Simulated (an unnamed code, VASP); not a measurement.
Al in VASP and in the unnamed code

```
Al
1.0
    -1.24533    1.63961    1.63961
     1.63961   -1.24533    1.63961
     1.63961    1.63961   -1.24533
Al
1
Direct
  0.00000 0.00000 0.00000
```

Alike in both runs: task single point; functional PBE; k mesh 28 × 28 × 28; occupations gaussian, width 0.15 eV; no spin polarisation.

|  | VASP | unnamed code |
| --- | --- | --- |
| version | VASP 6.6.1 | unnamed code |
| potentials or method | VASP PAW PBE potentials, release 64 (Al) | scalar-relativistic, plane waves, PAW |
| plane-wave cutoff (eV) | 520 | 420 |
| valence electrons in the cell | 3 | 3 |

|  | VASP | unnamed code | unnamed code less VASP |
| --- | --- | --- | --- |
| gap on the k mesh at the Fermi level (eV) | none | none | - |
| pressure (GPa) | 8.2 | 8.2 | +0.01 |
| traceless stress, the component that is largest in VASP (GPa) | -3.89 | -3.90 | -0.010 |

A gap of «none» marks a metal or a gap that the smearing closes.

Cost of the runs:

|  | VASP | unnamed code |
| --- | --- | --- |
| wall time | not given | 14 s |
| run on | 1 core | 1 thread |
| processor | Intel Xeon 6975P-C (Granite Rapids) | Intel Xeon Platinum 8259CL (Skylake/Cascade Lake) |
| launch command | `mpirun -np 1 vasp_std > vasp.out` | `dft run input.yaml --threads 1 --pin off --max-ram 2560MiB --backend cpu --events-out ev --progress --plain --runs-dir out` |

Each time is that of a single run on a shared host, so it is rough. A run may also have computed things that aren't shown. The unnamed code was a development build. These times show the scale of the cost.
